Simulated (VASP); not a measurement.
**Sr: relaxation of shape and atoms at fixed volume with PBE**

Sr:

```
Sr
1.0
     3.44172    0.00000    0.00000
    -1.72086    2.98062    0.00000
     0.00000    0.00000    3.21718
Sr
1
Direct
  0.00000 0.00000 0.00000
```

This isn't the form of Sr at room conditions, which is fcc.

```json
{"Program": "VASP 6.6.1", "Task": "relaxation of shape and atoms at fixed volume", "Functional": "PBE", "Potentials or basis": "VASP PAW PBE potentials, release 64 (Sr_sv)", "Cutoff": "500 eV", "k mesh": "11 × 11 × 10", "Occupations": "fermi-dirac, width 0.05 eV", "Spin": "no spin polarisation", "Dipole correction": "no", "Further INCAR settings": "ALGO = Normal; EDIFF = 1e-07; IBRION = 2; EDIFFG = -0.005; NSW = 50; ISIF = 4"}
```

* Energy gained by relaxing: 4.5 meV/atom
* Ionic steps: 3
* Pressure after relaxing: 11.6 GPa
* Band gap on the k mesh: zero (bands 5 and 6 overlap by 0.51 eV)

Step by step:
| step | energy change (eV) | largest force (eV/Å) | pressure (GPa) | volume (Å³) |
| --- | --- | --- | --- | --- |
| 1 | 0.0000 | 0.0000 | 11.63 | 33.00 |
| 2 | -0.0042 | 0.0000 | 11.59 | 33.00 |
| 3 | -0.0045 | 0.0000 | 11.60 | 33.00 |

Final structure:
```yaml
crystal:
  lattice:
    - [3.46795, 0.00000, 0.00000]
    - [-1.73398, 3.00334, 0.00000]
    - [0.00000, 0.00000, 3.16869]
  atoms:
    - { symbol: Sr, position: [0.00000, 0.00000, 0.00000] }
```

Levels at points of the mesh, in eV from the Fermi level:
```tsv
k point	band 1	band 2	band 3	band 4	band 5	band 6	band 7	band 8	band 9
(0.00, 0.00, 0.00)	-36.18	-17.70	-17.70	-17.52	-4.07	0.44	2.74	2.74	7.68
(0.00, 0.00, 0.50)	-36.01	-18.98	-17.55	-17.55	-0.97	0.69	3.71	3.71	4.24
```

Run time: 62 s on 1 thread of Intel Xeon 8481C, with other jobs on the host, peak memory 0.17 GiB.
